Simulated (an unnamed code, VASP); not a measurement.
## MgS in VASP and in the unnamed code

INCAR

```
SYSTEM = MgS
ALGO = Normal
EDIFF = 1E-6
ENCUT = 520
GGA = PE
ISIF = 2
ISMEAR = 0
LASPH = .True.
LCHARG = .False.
LREAL = .False.
LWAVE = .False.
NBANDS = 11
NELM = 80
PREC = Accurate
SIGMA = 0.05
```

The input KPOINTS:

```
k-points
0
Gamma
  10 10 10
  0 0 0
```

POSCAR

```
MgS
1.0
    0.0000000000      2.9421918266      2.9421918266
    2.9421918266      0.0000000000      2.9421918266
    2.9421918266      2.9421918266      0.0000000000
Mg S
1 1
Direct
    0.0000000000      0.0000000000      0.0000000000
    0.7500000000      0.7500000000      0.7500000000
```

Input for the unnamed code:

```yaml
crystal:
  lattice:
    - [0.0, 2.9421918266, 2.9421918266]
    - [2.9421918266, 0.0, 2.9421918266]
    - [2.9421918266, 2.9421918266, 0.0]
  atoms:
    - { symbol: Mg, position: [0.0, 0.0, 0.0] }
    - { symbol: S, position: [0.75, 0.75, 0.75] }
basis:
  ecutwfc: 420
  fft_grid_basis: typed
kpoints:
  mp_grid: { grid: [10, 10, 10] }
hamiltonian:
  xc: pbe
  pseudopotentials: { kind: paw }
scf:
  occupations: { method: gaussian, width: 0.05 }
output:
  forces: true
  stress: true
  eigenvalues: true
  bader: true
  write_density: true
  volumetric_format: npy
  elf: true
```

Alike in both runs: task single point; functional PBE; k mesh 10 × 10 × 10; occupations gaussian, width 0.05 eV; no spin polarisation.

|  | VASP | unnamed code |
| --- | --- | --- |
| version | VASP 6.6.1 | unnamed code |
| potentials or method | VASP PAW PBE potentials, release 64 (Mg, S) | scalar-relativistic, plane waves, PAW |
| plane-wave cutoff (eV) | 520 | 420 |
| valence electrons in the cell | 8 | 16 |

The unnamed code gave:

- gap on the k mesh at the Fermi level (eV): 2.92
- pressure (GPa): -4.4

Question: Estimate VASP's values.

Answer: gap on the k mesh at the Fermi level (eV): 2.91; pressure (GPa): -4.5.

VASP's potentials hold 8 valence electrons a cell and the unnamed code's 16, so a difference there can come from the potentials and not from the codes.

Run times:

- unnamed code: 26 s of wall time on 1 thread of an Arm Neoverse N1, started by `dft run input.yaml --threads 1 --pin off --max-ram 2560MiB --backend cpu --events-out ev --progress --plain --runs-dir out`.

Each time is that of a single run on a host shared with other jobs, which can slow it. A run may also have computed things that aren't shown. The unnamed code was a development build. These times show the scale of the cost.
